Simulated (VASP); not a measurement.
# Y (Pm-3m) in VASP: single point with r2SCAN

Aim: the single point of Y with r2SCAN.

All numbers are computed with VASP 6.6.1; they aren't measurements. Logs are shortened: lines on timing, memory, paths and dates and some standing lists are left out, and cuts for length are marked.

## Step 1: The cell of the first run

It takes space group Pm-3m (No. 221, cubic). Conventional cell: a = 3.236 Å, b = 3.236 Å, c = 3.236 Å, α = 90.00°, β = 90.00°, γ = 90.00°. Y (site symmetry m-3m) has 6 Y at 3.24 Å within 4.3 Å.

This isn't the form of Y at room conditions, which is hcp.

## Step 2: Single point, r2SCAN

Contents of POSCAR:

```
Y
1.0
    3.2357045628      0.0000000000      0.0000000000
    0.0000000000      3.2357045628      0.0000000000
    0.0000000000      0.0000000000      3.2357045628
Y
1
Direct
    0.0000000000      0.0000000000      0.0000000000
```

Contents of INCAR.step1:

```
SYSTEM = Y
  PREC = Accurate
  ENCUT = 550
  ISMEAR = 1
  SIGMA = 0.05
  LREAL = .False.
  LASPH = .True.
  NELM = 120
  NBANDS = 12
  GGA = PE
  ALGO = Normal
  EDIFF = 1E-5
  LWAVE = .True.
  LCHARG = .False.
  GGA_COMPAT = .False.
```

Contents of INCAR.step2:

```
SYSTEM = Y
  PREC = Accurate
  ENCUT = 550
  EDIFF = 1E-6
  ISMEAR = 1
  SIGMA = 0.05
  LREAL = .False.
  LASPH = .True.
  NELM = 120
  ALGO = Normal
  ISIF = 2
  LWAVE = .False.
  LCHARG = .False.
  METAGGA = R2SCAN
  LMIXTAU = .True.
  NBANDS = 12
  ISTART = 1
  GGA_COMPAT = .False.
```

Contents of KPOINTS:

```
Automatic mesh
0
Gamma
  8 8 8
  0 0 0
```

Potentials or basis: VASP PAW PBE potentials, release 64 (Y_sv).

Command:

```sh
$ cat potpaw_PBE.64/Y_sv/POTCAR > POTCAR
$ cp INCAR.step1 INCAR
$ mpirun -np 1 vasp_std > vasp.out
$ cp INCAR.step2 INCAR
$ mpirun -np 1 vasp_std > vasp.out
```

OUTCAR:

```text
SYSTEM = Y
   PREC = Accurate
   ENCUT = 550
   EDIFF = 1E-6
   ISMEAR = 1
   LREAL = .False.
   LASPH = .True.
   NELM = 120
   ISIF = 2
   METAGGA = R2SCAN
   ISTART = 1

 ion  position               nearest neighbor table
   1  0.000  0.000  0.000-

  LATTYP: Found a simple cubic cell.
 ALAT       =     3.2357045628

  Lattice vectors:

 A1 = (   3.2357045628,   0.0000000000,   0.0000000000)
 A2 = (   0.0000000000,   3.2357045628,   0.0000000000)
 A3 = (   0.0000000000,   0.0000000000,   3.2357045628)

Analysis of symmetry for initial positions (statically):
=====================================================================
 Subroutine PRICEL returns:
 Original cell was already a primitive cell.

 Routine SETGRP: Setting up the symmetry group for a
 simple cubic supercell.

 Subroutine GETGRP returns: Found 48 space group operations
 (whereof 48 operations were pure point group operations)
 out of a pool of 48 trial point group operations.

The static configuration has the point symmetry O_h .

Analysis of symmetry for dynamics (positions and initial velocities):
=====================================================================
 Subroutine PRICEL returns:
 Original cell was already a primitive cell.

 Routine SETGRP: Setting up the symmetry group for a
 simple cubic supercell.

 Subroutine GETGRP returns: Found 48 space group operations
 (whereof 48 operations were pure point group operations)
 out of a pool of 48 trial point group operations.

The dynamic configuration has the point symmetry O_h .

 Subroutine INISYM returns: Found 48 space group operations
 (whereof 48 operations are pure point group operations),
 and found     1 'primitive' translations

----------------------------------------------------------------------------------------

                                     Primitive cell

  volume of cell :      33.8771

  direct lattice vectors                    reciprocal lattice vectors
     3.235704563  0.000000000  0.000000000     0.309051701  0.000000000  0.000000000
     0.000000000  3.235704563  0.000000000     0.000000000  0.309051701  0.000000000
     0.000000000  0.000000000  3.235704563     0.000000000  0.000000000  0.309051701

  length of vectors
     3.235704563  3.235704563  3.235704563     0.309051701  0.309051701  0.309051701

  position of ions in fractional coordinates (direct lattice)
     0.000000000  0.000000000  0.000000000

  ion indices of the primitive-cell ions
   primitive index   ion index
                 1           1

----------------------------------------------------------------------------------------

 KPOINTS: Automatic mesh

Automatic generation of k-mesh.
 Grid dimensions read from file:
 generate k-points for:    8    8    8

 Generating k-lattice:

  Cartesian coordinates                     Fractional coordinates (reciprocal lattice)
     0.038631463  0.000000000  0.000000000     0.125000000  0.000000000  0.000000000
     0.000000000  0.038631463  0.000000000     0.000000000  0.125000000  0.000000000
     0.000000000  0.000000000  0.038631463     0.000000000  0.000000000  0.125000000

  Length of vectors
     0.038631463  0.038631463  0.038631463

  Shift w.r.t. Gamma in fractional coordinates (k-lattice)
     0.000000000  0.000000000  0.000000000

 Subroutine IBZKPT returns following result:
 ===========================================

 Found     35 irreducible k-points:

 Following reciprocal coordinates:
            Coordinates               Weight
  0.000000  0.000000  0.000000      1.000000
  0.125000  0.000000  0.000000      6.000000
  0.250000  0.000000  0.000000      6.000000
  0.375000  0.000000  0.000000      6.000000
  0.500000  0.000000  0.000000      3.000000
  0.125000  0.125000  0.000000     12.000000
[... 16 lines left out ...]
  0.375000  0.375000  0.125000     24.000000
  0.500000  0.375000  0.125000     24.000000
 [... further k-points ...]
   k-points           NKPTS =     35   k-points in BZ     NKDIM =     35   number of bands    NBANDS=     12
   number of dos      NEDOS =    301   number of ions     NIONS =      1
   total plane-waves  NPLWV =  21952
   dimension x,y,z NGX =    28 NGY =   28 NGZ =   28
   dimension x,y,z NGXF=    56 NGYF=   56 NGZF=   56
   ions per type =               1
   NGX,Y,Z   is equivalent  to a cutoff of  14.39, 14.39, 14.39 a.u.
   NGXF,Y,Z  is equivalent  to a cutoff of  28.77, 28.77, 28.77 a.u.
 SYSTEM =  Y
   PREC   = accura    normal or accurate (medium, high low for compatibility)
   ISTART =      1    job   : 0-new  1-cont  2-samecut
   ICHARG =      0    charge: 1-file 2-atom 10-const
   ISPIN  =      1    spin polarized calculation?
   LNONCOLLINEAR =      F non collinear calculations
   LSORBIT =      F    spin-orbit coupling
   LASPH  =      T    aspherical Exc in radial PAW
   ENCUT  =  550.0 eV  40.42 Ry    6.36 a.u.   6.19  6.19  6.19*2*pi/ulx,y,z
   NELM   =    120;   NELMIN=  2; NELMDL=  0     # of ELM steps
   EDIFF  = 0.1E-05   stopping-criterion for ELM
   LREAL  =      F    real-space projection
   EDIFFG = 0.1E-04   stopping-criterion for IOM
   NSW    =      0    number of steps for IOM
   IBRION =     -1    ionic relax: 0-MD 1-quasi-New 2-CG
   NFREE  =      0    steps in history (QN), initial steepest desc. (CG)
   ISIF   =      2    stress and relaxation
   ISYM   =      2    0-nonsym 1-usesym 2-fastsym
   POTIM  = 0.5000    time-step for ionic-motion
   TEBEG  =    0.0;   TEEND  =   0.0 temperature during run
   PSTRESS=    0.0 pullay stress
   NELECT =      11.0000    total number of electrons
   NUPDOWN=      -1.0000    fix difference up-down
   EMIN   =  10.00;   EMAX   =-10.00  energy-range for DOS
   EFERMI =   0.00;   METHOD = LEGACY
   ISMEAR =     1;   SIGMA  =   0.05  broadening in eV -4-tet -1-fermi 0-gaus
   EFERMI_NEDOS =   21; number of points for ismear=-14 and -15
   IALGO  =     38    algorithm
   IMIX   =      4    mixing-type and parameters
     AMIX     =   0.40;   BMIX     =  1.00
     AMIX_MAG =   1.60;   BMIX_MAG =  1.00
  volume/ion in A,a.u.               =      33.88       228.61
  Fermi-wavevector in a.u.,A,eV,Ry     =   1.125219  2.126355 17.226563  1.266117
  Thomas-Fermi vector in A             =   2.261894
   LORBIT       =      0    0 simple, 1 ext, 2 COOP (PROOUT), +10 PAW based schemes
   METAGGA = R2SCAN    functional components
   LHFCALC =     F    Hartree Fock is set to
   AEXX    =    0.0000 exact exchange contribution
   IVDW    =     0    specifies the selected vdW correction
   LEPSILON=     F    determine dielectric tensor
   LRPA    =     F    only Hartree local field effects (RPA)
 non-spin polarized calculation
 Methfessel and Paxton  Order N= 1 SIGMA  =   0.05
  energy-cutoff  :      550.00
  volume of cell :       33.88
 maximum number of plane-waves:      1021
 NGX is ok and might be reduce to    28

 number of electron      11.0000001 magnetization

 Free energy of the ion-electron system (eV)
  ---------------------------------------------------
  ext. energy  EPLUGINS =         0.00000000
  ---------------------------------------------------
  free energy    TOTEN  =       -19.41200514 eV

  energy without entropy =      -19.41159710  energy(sigma->0) =      -19.41186912

 E-fermi :   3.0311     XC(G=0):  -9.8888

 val. band max:        3.0278616425   @ k =   0.3750   0.1250   0.0000
 cond. band min:       3.0482500514   @ k =   0.2500   0.2500   0.0000
 fundamental gap:      0.0203884089
 Fermi energy:         3.0311474932

 k-point     1 :       0.0000    0.0000    0.0000
  band No.  band energies     occupation
      1     -41.6116      2.00000
      2     -20.5816      2.00000
      3     -20.5816      2.00000
      4     -20.5816      2.00000
      5      -1.8123      2.00000
      6       2.4025      2.00000
      7       2.4025      2.00000
      8       8.5830      0.00000
      9       8.5830      0.00000
     10       8.5830      0.00000
     11      13.7739      0.00000
     12      13.7739      0.00000

 k-point     2 :       0.1250    0.0000    0.0000
  band No.  band energies     occupation
      1     -41.6002      2.00000
      2     -20.7018      2.00000
      3     -20.5712      2.00000
      4     -20.5712      2.00000
      5      -1.4934      2.00000
      6       2.5039      2.00000
      7       2.6646      2.00000
      8       8.0123      0.00000
      9       8.0123      0.00000
     10       8.6212      0.00000
     11      12.4438      0.00000
     12      14.5174      0.00000

 k-point     3 :       0.2500    0.0000    0.0000
  band No.  band energies     occupation
      1     -41.5726      2.00000
      2     -20.9824      2.00000
      3     -20.5462      2.00000
      4     -20.5462      2.00000
      5      -0.6494      2.00000
      6       2.7666      2.00000
      7       3.1946     -0.00004
      8       6.9985      0.00000
      9       6.9985      0.00000
     10       8.7152      0.00000
     11      10.8031      0.00000
     12      15.4847      0.00000
[... 286 lines left out ...]
 k-point    23 :       0.3750    0.3750    0.1250
  band No.  band energies     occupation
      1     -41.4694      2.00000
      2     -21.1481      2.00000
      3     -21.1354      2.00000
      4     -20.5719      2.00000
      5       1.3388      2.00000
      6       3.3201     -0.00000
      7       4.9386      0.00000
      8       5.1850      0.00000
      9       7.1301      0.00000
     10       7.2866      0.00000
     11      11.3094      0.00000
     12      13.2923      0.00000

 k-point    24 :       0.5000    0.3750    0.1250
  band No.  band energies     occupation
      1     -41.4582      2.00000
      2     -21.2438      2.00000
      3     -21.1256      2.00000
      4     -20.5611      2.00000
      5       1.2466      2.00000
      6       3.5428     -0.00000
      7       4.8165      0.00000
      8       5.1429      0.00000
      9       7.2943      0.00000
     10       8.1934      0.00000
     11      10.6810      0.00000
     12      13.5361      0.00000

 [... further k-points ...]

------------------------ aborting loop because EDIFF is reached ----------------------------------------

  FORCE on cell =-STRESS in cart. coord.  units (eV):
  Direction    XX          YY          ZZ          XY          YZ          ZX
  --------------------------------------------------------------------------------------
  -------------------------------------------------------------------------------------
  Total        0.0039529      0.0039529      0.0039529     -0.0000000      0.0000000      0.0000000
  in kB        0.1869482      0.1869482      0.1869482     -0.0000000      0.0000000      0.0000000
  external PRESSURE =       0.1869482 kB  Pullay stress =       0.0000000 kB

 VOLUME and BASIS-vectors are now :
 -----------------------------------------------------------------------------
  energy-cutoff  :      550.00
  volume of cell :       33.88
      direct lattice vectors                 reciprocal lattice vectors
     3.235704563  0.000000000  0.000000000     0.309051701  0.000000000  0.000000000
     0.000000000  3.235704563  0.000000000     0.000000000  0.309051701  0.000000000
     0.000000000  0.000000000  3.235704563     0.000000000  0.000000000  0.309051701

 POSITION                                       TOTAL-FORCE (eV/Angst)
 -----------------------------------------------------------------------------------
      0.00000      0.00000      0.00000         0.000000      0.000000      0.000000
 -----------------------------------------------------------------------------------
    total drift:                               -0.000000      0.000000     -0.000000

  FREE ENERGIE OF THE ION-ELECTRON SYSTEM (eV)
  ---------------------------------------------------
  free  energy   TOTEN  =       -19.4120051370 eV

  energy  without entropy=      -19.4115970975  energy(sigma->0) =      -19.41186912
```

Wall time 100 s (1 thread of Intel Xeon (Emerald Rapids), shared host); peak memory 0.19 GiB.

What came out:

| Quantity | Value |
| --- | --- |
| Free energy | -19.4120 eV |
| Pressure | 0.0 GPa |
| Band gap on the k mesh | zero (an odd number of electrons rules out a gap without spin polarisation) |

Caveat: the PAW data sets were made with another functional, which shifts forces and pressure a little.

The gap in the log of VASP goes by the Fermi energy; the results here count the filled bands.